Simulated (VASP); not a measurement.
Set up this calculation in VASP 6.6.1, as the native input.

| Item | Value |
| --- | --- |
| Task | single point |
| Functional | PBE |
| Potentials or basis | VASP PAW PBE potentials, release 64 (Sc_sv, Al, Sb, P) |
| Cutoff | 520 eV |
| k mesh | 4 × 4 × 4 |
| Occupations | gaussian, width 0.1 eV |
| Spin | no spin polarisation |
| Dipole correction | no |
| Further INCAR settings | ALGO = Normal; EDIFF = 1e-06; NBANDS = 26 |

The structure of ScAlSbP3 lies in POSCAR:

```
ScAlSbP3
1.0
    4.7560596798      0.0000000000      0.0000000000
    0.0000000000      4.7560596798      0.0000000000
    0.0000000000      0.0000000000      5.4941272642
Sc Al Sb P
1 1 1 3
Direct
    0.0000000000      0.0000000000      0.0000000000
    0.5000000000      0.5000000000      0.5000000000
    0.5000000000      0.5000000000      0.0000000000
    0.0000000000      0.5000000000      0.5000000000
    0.5000000000      0.0000000000      0.5000000000
    0.0000000000      0.0000000000      0.5000000000
```

The cell was generated, and may not be a known phase.

These files were run (other wordings do the same):

INCAR

```
ALGO = Normal
EDIFF = 1E-6
ENCUT = 520
GGA = PE
ISIF = 2
ISMEAR = 0
LASPH = T
LCHARG = F
LREAL = F
LWAVE = F
NBANDS = 26
NELM = 100
PREC = Accurate
SIGMA = 0.1
```

KPOINTS

```
k-points
0
Gamma
  4 4 4
```

Potentials or basis: VASP PAW PBE potentials, release 64 (Sc_sv, Al, Sb, P).

The run is started by

```sh
$ cat potpaw_PBE.64/Sc_sv/POTCAR potpaw_PBE.64/Al/POTCAR potpaw_PBE.64/Sb/POTCAR potpaw_PBE.64/P/POTCAR > POTCAR
$ mpirun -np 1 vasp_std > vasp.out
```

It gave:

```yaml
Pressure: -0.1 GPa
Band_gap_on_the_k_mesh: zero (bands 17 and 18 overlap by 0.37 eV)
```

Caveat: semilocal functionals underestimate gaps, and a narrow one can read as zero; spin-orbit coupling is left out, which moves the levels of the heavy elements.

Wall time 85 s on 1 thread of Intel Xeon 6975P-C (shared host), peak memory 0.26 GiB.
